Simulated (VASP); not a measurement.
Mg2SO, 4 atoms in the cell. Symmetry: P3m1, No. 156, trigonal system. The conventional cell has a = 3.627 Å, b = 3.627 Å, c = 5.923 Å, α = 90.00°, β = 90.00°, γ = 120.00°. Within 2.6 Å of O (site symmetry 3m) lie 4 Mg at 1.95 to 2.15 Å. S (site symmetry 3m) has 4 Mg at 2.33 to 2.45 Å within 3.1 Å. Mg (site symmetry 3m) has 1 O at 1.95 Å and 3 S at 2.33 Å within 2.6 Å. Within 2.8 Å of Mg (site symmetry 3m) lie 3 O at 2.15 Å and 1 S at 2.45 Å. 

```yaml
Program: VASP 6.6.1
Task: single point
Functional: PBE0
Potentials_or_basis: VASP PAW PBE potentials, release 64 (O, S, Mg)
Cutoff: 520 eV
k_mesh: 6 × 6 × 4
Occupations: gaussian, width 0.01 eV
Spin: no spin polarisation
Dipole_correction: no
Grid_for_exact_exchange_PRECFOCK: Normal
Further_INCAR_settings: ALGO = Normal; EDIFF = 1e-06; NBANDS = 16
```

Potentials or basis: VASP PAW PBE potentials, release 64 (O, S, Mg).

The run is started by

```sh
$ cat potpaw_PBE.64/O/POTCAR potpaw_PBE.64/S/POTCAR potpaw_PBE.64/Mg/POTCAR > POTCAR
$ cp INCAR.step1 INCAR
$ mpirun -np 1 vasp_std > vasp.out
$ cp INCAR.step2 INCAR
$ mpirun -np 1 vasp_std > vasp.out
```

Hardware: 1 thread of AMD EPYC 9R45 96-Core Processor (Zen 5) (shared host).

Task: How long does it take, and how much memory?

Result: Run time: 36 min on 1 thread of AMD EPYC 9R45 96-Core Processor (Zen 5), on a shared host, peak memory 0.2 GiB. Counts: k points 24.
